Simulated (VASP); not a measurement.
Write the native input for VASP 6.6.1 that does the following.

```yaml
Task: single point
Functional: PBE
Potentials_or_basis: VASP PAW PBE potentials, release 64 (Mn_sv, O)
Cutoff: 700 eV
k_mesh: 10 × 10 × 6
Occupations: gaussian, width 0.05 eV
Spin: collinear spin
Starting_moments: "[3.15, -0.15, -0.15] μB"
Hubbard_terms: Mn d U = 3.9 eV
Dipole_correction: no
Further_INCAR_settings: ALGO = Normal; EDIFF = 1e-06; NBANDS = 24
```

The structure of MnO2 lies in POSCAR:

```
MnO2
1.0
    2.9175566016      0.0000000000      0.0000000000
   -1.4587783008      2.5266781340      0.0000000000
    0.0000000000      0.0000000000      5.2966889546
Mn O
1 2
Direct
    0.0000000000      0.0000000000      0.0000000000
    0.3333333333      0.6666666667      0.1797986397
    0.6666666667      0.3333333333      0.8202013603
```

The input as run:

INCAR

```
  PREC = Accurate
  ENCUT = 700
  EDIFF = 1E-6
  ISMEAR = 0
  SIGMA = 0.05
  LREAL = F
  LASPH = T
  NELM = 200
  ALGO = Normal
  ISIF = 2
  LWAVE = F
  LCHARG = F
  ISPIN = 2
  MAGMOM = 3.15 -0.15 -0.15
  LORBIT = 11
  LMAXMIX = 4
  LDAU = T
  LDAUTYPE = 2
  LDAUL = 2 -1
  LDAUU = 3.9 0
  LDAUJ = 0 0
  LDAUPRINT = 1
  GGA = PE
  NBANDS = 24
  GGA_COMPAT = F
```

KPOINTS

```
Automatic mesh
0
Gamma
  10 10 6
```

Potentials or basis: VASP PAW PBE potentials, release 64 (Mn_sv, O).

Launch:

```console
$ cat potpaw_PBE.64/Mn_sv/POTCAR potpaw_PBE.64/O/POTCAR > POTCAR
$ mpirun -np 1 vasp_std > vasp.out
```

It gave:

```json
{
  "Pressure": "-1.4 GPa",
  "Largest force": "0.062 eV/Å",
  "Band gap on the k mesh": "1.97 eV (least direct gap 2.14 eV)",
  "Net moment": "3.00 μB per cell",
  "Site moments": "Mn +3.11; O -0.10 μB",
  "Valence electrons inside the program's atomic spheres": "Mn 12.70; O 4.99"
}
```

Caveat: a cell with one magnetic atom can't hold antiferromagnetic order, which such compounds often take.

It took 4.2 min on 1 thread of Intel(R) Xeon(R) Platinum 8259CL CPU @ 2.50GHz (Skylake/Cascade Lake), on a shared host, peak memory 0.31 GiB.
